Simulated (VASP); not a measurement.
# MgB2 (P6/mmm) in VASP: single point with r2SCAN

Aim: the single point of MgB2 with r2SCAN.

Everything below comes from runs of VASP 6.6.1. Logs are shortened: lines on timing, memory, paths and dates and some standing lists are left out, and cuts for length are marked.

## 1. The cell of the first run

Symmetry: P6/mmm, No. 191, hexagonal system. The conventional cell has a = 3.069 Å, b = 3.069 Å, c = 3.508 Å, α = 90.00°, β = 90.00°, γ = 120.00°. Within 3.3 Å of Mg (site symmetry 6/mmm) lie 12 B at 2.49 Å and 6 Mg at 3.07 Å. B (site symmetry -6m2) has 3 B at 1.77 Å and 6 Mg at 2.49 Å within 2.5 Å.

## 2. Single point, r2SCAN

Input file POSCAR:

```
MgB2
1.0
    3.0693994717      0.0000000000      0.0000000000
   -1.5346997359      2.6581779169      0.0000000000
    0.0000000000      0.0000000000      3.5082967609
Mg B
1 2
Direct
    0.0000000000      0.0000000000      0.0000000000
    0.3333333333      0.6666666667      0.5000000000
    0.6666666667      0.3333333333      0.5000000000
```

Input file INCAR.step1:

```
SYSTEM = MgB2
PREC = Accurate ; ENCUT = 920
ISMEAR = 0 ; SIGMA = 0.1
LREAL = .FALSE. ; LASPH = .TRUE.
NELM = 120 ; NBANDS = 15
GGA = PE ; ALGO = Normal
EDIFF = 1E-5 ; LWAVE = .TRUE.
LCHARG = .FALSE. ; GGA_COMPAT = .FALSE.
```

Input file INCAR.step2:

```
SYSTEM = MgB2
PREC = Accurate ; ENCUT = 920
EDIFF = 1E-6 ; ISMEAR = 0
SIGMA = 0.1 ; LREAL = .FALSE.
LASPH = .TRUE. ; NELM = 120
ALGO = Normal ; ISIF = 2
LWAVE = .FALSE. ; LCHARG = .FALSE.
METAGGA = R2SCAN ; LMIXTAU = .TRUE.
NBANDS = 15 ; ISTART = 1
GGA_COMPAT = .FALSE.
```

Input file KPOINTS:

```
Automatic mesh
0
G
  18 18 12
  0 0 0
```

Potentials or basis: VASP PAW PBE potentials, release 64 (Mg_sv, B).

Command:

```bash
$ cat potpaw_PBE.64/Mg_sv/POTCAR potpaw_PBE.64/B/POTCAR > POTCAR
$ cp INCAR.step1 INCAR
$ mpirun -np 1 vasp_std > vasp.out
$ cp INCAR.step2 INCAR
$ mpirun -np 1 vasp_std > vasp.out
```

OUTCAR:

```text
SYSTEM = MgB2
   PREC = Accurate
   ENCUT = 920
   EDIFF = 1E-6
   ISMEAR = 0
   LREAL = .FALSE.
   LASPH = .TRUE.
   NELM = 120
   ISIF = 2
   METAGGA = R2SCAN
   ISTART = 1

 ion  position               nearest neighbor table
   1  0.000  0.000  0.000-
   2  0.333  0.667  0.500-   3 1.77   3 1.77   3 1.77
   3  0.667  0.333  0.500-   2 1.77   2 1.77   2 1.77

  LATTYP: Found a hexagonal cell.
 ALAT       =     3.0693994717
 C/A-ratio  =     1.1429912572

  Lattice vectors:

 A1 = (   3.0693994717,   0.0000000000,   0.0000000000)
 A2 = (  -1.5346997359,   2.6581779169,   0.0000000000)
 A3 = (   0.0000000000,   0.0000000000,   3.5082967609)

Analysis of symmetry for initial positions (statically):
=====================================================================
 Subroutine PRICEL returns:
 Original cell was already a primitive cell.

 Routine SETGRP: Setting up the symmetry group for a
 hexagonal supercell.

 Subroutine GETGRP returns: Found 24 space group operations
 (whereof 24 operations were pure point group operations)
 out of a pool of 24 trial point group operations.

The static configuration has the point symmetry D_6h.

Analysis of symmetry for dynamics (positions and initial velocities):
=====================================================================
 Subroutine PRICEL returns:
 Original cell was already a primitive cell.

 Routine SETGRP: Setting up the symmetry group for a
 hexagonal supercell.

 Subroutine GETGRP returns: Found 24 space group operations
 (whereof 24 operations were pure point group operations)
 out of a pool of 24 trial point group operations.

The dynamic configuration has the point symmetry D_6h.

 Subroutine INISYM returns: Found 24 space group operations
 (whereof 24 operations are pure point group operations),
 and found     1 'primitive' translations

----------------------------------------------------------------------------------------

                                     Primitive cell

  volume of cell :      28.6242

  direct lattice vectors                    reciprocal lattice vectors
     3.069399472  0.000000000  0.000000000     0.325796629  0.188098771  0.000000000
    -1.534699736  2.658177917  0.000000000     0.000000000  0.376197543  0.000000000
     0.000000000  0.000000000  3.508296761     0.000000000  0.000000000  0.285038601

  length of vectors
     3.069399472  3.069399472  3.508296761     0.376197543  0.376197543  0.285038601

  position of ions in fractional coordinates (direct lattice)
     0.000000000  0.000000000  0.000000000
     0.333333333  0.666666667  0.500000000
     0.666666667  0.333333333  0.500000000

  ion indices of the primitive-cell ions
   primitive index   ion index
                 1           1
                 2           2
                 3           3

----------------------------------------------------------------------------------------

 KPOINTS: Automatic mesh

Automatic generation of k-mesh.
 Grid dimensions read from file:
 generate k-points for:   18   18   12

 Generating k-lattice:

  Cartesian coordinates                     Fractional coordinates (reciprocal lattice)
     0.018099813  0.010449932  0.000000000     0.055555556 -0.000000000  0.000000000
     0.000000000  0.020899863  0.000000000     0.000000000  0.055555556  0.000000000
     0.000000000  0.000000000  0.023753217     0.000000000  0.000000000  0.083333333

  Length of vectors
     0.020899863  0.020899863  0.023753217

  Shift w.r.t. Gamma in fractional coordinates (k-lattice)
     0.000000000  0.000000000  0.000000000

 Subroutine IBZKPT returns following result:
 ===========================================

 Found    259 irreducible k-points:

 Following reciprocal coordinates:
            Coordinates               Weight
  0.000000  0.000000  0.000000      1.000000
  0.055556  0.000000  0.000000      6.000000
  0.111111  0.000000  0.000000      6.000000
  0.166667  0.000000  0.000000      6.000000
  0.222222  0.000000  0.000000      6.000000
  0.277778  0.000000  0.000000      6.000000
[... 16 lines left out ...]
  0.333333  0.111111  0.000000     12.000000
  0.388889  0.111111  0.000000     12.000000
 [... further k-points ...]
   k-points           NKPTS =    259   k-points in BZ     NKDIM =    259   number of bands    NBANDS=     15
   number of dos      NEDOS =    301   number of ions     NIONS =      3
   total plane-waves  NPLWV =  32400
   dimension x,y,z NGX =    30 NGY =   30 NGZ =   36
   dimension x,y,z NGXF=    60 NGYF=   60 NGZF=   72
   ions per type =               1   2
   NGX,Y,Z   is equivalent  to a cutoff of  16.25, 16.25, 17.06 a.u.
   NGXF,Y,Z  is equivalent  to a cutoff of  32.50, 32.50, 34.12 a.u.
 SYSTEM =  MgB2
   PREC   = accura    normal or accurate (medium, high low for compatibility)
   ISTART =      1    job   : 0-new  1-cont  2-samecut
   ICHARG =      0    charge: 1-file 2-atom 10-const
   ISPIN  =      1    spin polarized calculation?
   LNONCOLLINEAR =      F non collinear calculations
   LSORBIT =      F    spin-orbit coupling
   LASPH  =      T    aspherical Exc in radial PAW
   ENCUT  =  920.0 eV  67.62 Ry    8.22 a.u.   7.59  7.59  8.68*2*pi/ulx,y,z
   NELM   =    120;   NELMIN=  2; NELMDL=  0     # of ELM steps
   EDIFF  = 0.1E-05   stopping-criterion for ELM
   LREAL  =      F    real-space projection
   EDIFFG = 0.1E-04   stopping-criterion for IOM
   NSW    =      0    number of steps for IOM
   IBRION =     -1    ionic relax: 0-MD 1-quasi-New 2-CG
   NFREE  =      0    steps in history (QN), initial steepest desc. (CG)
   ISIF   =      2    stress and relaxation
   ISYM   =      2    0-nonsym 1-usesym 2-fastsym
   POTIM  = 0.5000    time-step for ionic-motion
   TEBEG  =    0.0;   TEEND  =   0.0 temperature during run
   PSTRESS=    0.0 pullay stress
   NELECT =      16.0000    total number of electrons
   NUPDOWN=      -1.0000    fix difference up-down
   EMIN   =  10.00;   EMAX   =-10.00  energy-range for DOS
   EFERMI =   0.00;   METHOD = LEGACY
   ISMEAR =     0;   SIGMA  =   0.10  broadening in eV -4-tet -1-fermi 0-gaus
   EFERMI_NEDOS =   21; number of points for ismear=-14 and -15
   IALGO  =     38    algorithm
   IMIX   =      4    mixing-type and parameters
     AMIX     =   0.40;   BMIX     =  1.00
     AMIX_MAG =   1.60;   BMIX_MAG =  1.00
  volume/ion in A,a.u.               =       9.54        64.39
  Fermi-wavevector in a.u.,A,eV,Ry     =   1.348560  2.548409 24.743742  1.818614
  Thomas-Fermi vector in A             =   2.476219
   LORBIT       =      0    0 simple, 1 ext, 2 COOP (PROOUT), +10 PAW based schemes
   METAGGA = R2SCAN    functional components
   LHFCALC =     F    Hartree Fock is set to
   AEXX    =    0.0000 exact exchange contribution
   IVDW    =     0    specifies the selected vdW correction
   LEPSILON=     F    determine dielectric tensor
   LRPA    =     F    only Hartree local field effects (RPA)
 non-spin polarized calculation
 Gauss-broadening in eV      SIGMA  =   0.10
  energy-cutoff  :      920.00
  volume of cell :       28.62
 maximum number of plane-waves:      1836
   NGX = 15   NGY = 15   NGZ = 17

 number of electron      16.0000005 magnetization

 Free energy of the ion-electron system (eV)
  ---------------------------------------------------
  ext. energy  EPLUGINS =         0.00000000
  ---------------------------------------------------
  free energy    TOTEN  =       -19.41699270 eV

  energy without entropy =      -19.41389584  energy(sigma->0) =      -19.41544427

 E-fermi :   5.1898     XC(G=0): -11.8803

 val. band max:        5.1775427023   @ k =   0.0556   0.0556   0.0833
 cond. band min:       5.1990667897   @ k =   0.0556   0.0556   0.4167
 fundamental gap:      0.0215240874
 Fermi energy:         5.1897597193

 k-point     1 :       0.0000    0.0000    0.0000
  band No.  band energies     occupation
      1     -73.0213      2.00000
      2     -38.1281      2.00000
      3     -38.1281      2.00000
      4     -38.1133      2.00000
      5      -8.1023      2.00000
      6       2.0417      2.00000
      7       5.5956      0.00000
      8       5.5956      0.00000
      9       7.2097      0.00000
     10      11.8957      0.00000
     11      11.8957      0.00000
     12      13.8443      0.00000
     13      16.1265      0.00000
     14      19.2387      0.00000
     15      22.6238      0.00000

 k-point     2 :       0.0556    0.0000    0.0000
  band No.  band energies     occupation
      1     -73.0212      2.00000
      2     -38.1294      2.00000
      3     -38.1284      2.00000
      4     -38.1131      2.00000
      5      -8.0450      2.00000
      6       2.0975      2.00000
      7       5.2853      0.17643
      8       5.4511      0.00022
      9       7.2572      0.00000
     10      11.8918      0.00000
     11      12.1579      0.00000
     12      13.9772      0.00000
     13      15.8998      0.00000
     14      19.5139      0.00000
     15      22.3364      0.00000

 k-point     3 :       0.1111    0.0000    0.0000
  band No.  band energies     occupation
      1     -73.0209      2.00000
      2     -38.1330      2.00000
      3     -38.1293      2.00000
      4     -38.1125      2.00000
      5      -7.8735      2.00000
      6       2.2642      2.00000
      7       4.4743      2.00000
      8       5.0821      1.87200
      9       7.4066      0.00000
     10      11.7737      0.00000
     11      12.8779      0.00000
     12      14.3865      0.00000
     13      15.2619      0.00000
     14      20.2748      0.00000
     15      21.6813      0.00000
[... 343 lines left out ...]
 k-point    23 :       0.3333    0.1111    0.0000
  band No.  band energies     occupation
      1     -73.0180      2.00000
      2     -38.1640      2.00000
      3     -38.1397      2.00000
      4     -38.1073      2.00000
      5      -5.2096      2.00000
      6      -1.3009      2.00000
      7       2.1425      2.00000
      8       4.7433      2.00000
      9       9.6138      0.00000
     10       9.7424      0.00000
     11      11.3551      0.00000
     12      14.1186      0.00000
     13      17.2720      0.00000
     14      18.6344      0.00000
     15      19.7712      0.00000

 k-point    24 :       0.3889    0.1111    0.0000
  band No.  band energies     occupation
      1     -73.0177      2.00000
      2     -38.1671      2.00000
      3     -38.1408      2.00000
      4     -38.1068      2.00000
      5      -4.4352      2.00000
      6      -2.3322      2.00000
      7       1.9725      2.00000
      8       5.3132      0.08077
      9       8.7824      0.00000
     10      10.1922      0.00000
     11      11.2059      0.00000
     12      13.6983      0.00000
     13      17.0204      0.00000
     14      19.2238      0.00000
     15      20.2845      0.00000

 [... further k-points ...]

------------------------ aborting loop because EDIFF is reached ----------------------------------------

  FORCE on cell =-STRESS in cart. coord.  units (eV):
  Direction    XX          YY          ZZ          XY          YZ          ZX
  --------------------------------------------------------------------------------------
  -------------------------------------------------------------------------------------
  Total        0.0507913      0.0507913      0.0612013     -0.0000000      0.0000000     -0.0000000
  in kB        2.8429288      2.8429288      3.4256056     -0.0000000      0.0000000     -0.0000000
  external PRESSURE =       3.0371544 kB  Pullay stress =       0.0000000 kB

 VOLUME and BASIS-vectors are now :
 -----------------------------------------------------------------------------
  energy-cutoff  :      920.00
  volume of cell :       28.62
      direct lattice vectors                 reciprocal lattice vectors
     3.069399472  0.000000000  0.000000000     0.325796629  0.188098771  0.000000000
    -1.534699736  2.658177917  0.000000000     0.000000000  0.376197543  0.000000000
     0.000000000  0.000000000  3.508296761     0.000000000  0.000000000  0.285038601

 POSITION                                       TOTAL-FORCE (eV/Angst)
 -----------------------------------------------------------------------------------
      0.00000      0.00000      0.00000        -0.000000      0.000000      0.000000
     -0.00000      1.77212      1.75415        -0.000000     -0.000000      0.000000
      1.53470      0.88606      1.75415         0.000000      0.000000     -0.000000
 -----------------------------------------------------------------------------------
    total drift:                                0.000000     -0.000000      0.000000

  FREE ENERGIE OF THE ION-ELECTRON SYSTEM (eV)
  ---------------------------------------------------
  free  energy   TOTEN  =       -19.4169927028 eV

  energy  without entropy=      -19.4138958439  energy(sigma->0) =      -19.41544427
```

Wall time 14 min (1 thread of AMD EPYC 7R13 (Zen 3), shared host); peak memory 0.33 GiB.

Results:

```yaml
Free_energy: -19.4170 eV
Pressure: 0.3 GPa
Band_gap_on_the_k_mesh: zero (bands 8 and 9 overlap by 4.01 eV)
```

Caveat: the PAW data sets were made with another functional, which shifts forces and pressure a little.

The gap in the log of VASP goes by the Fermi energy; the results here count the filled bands.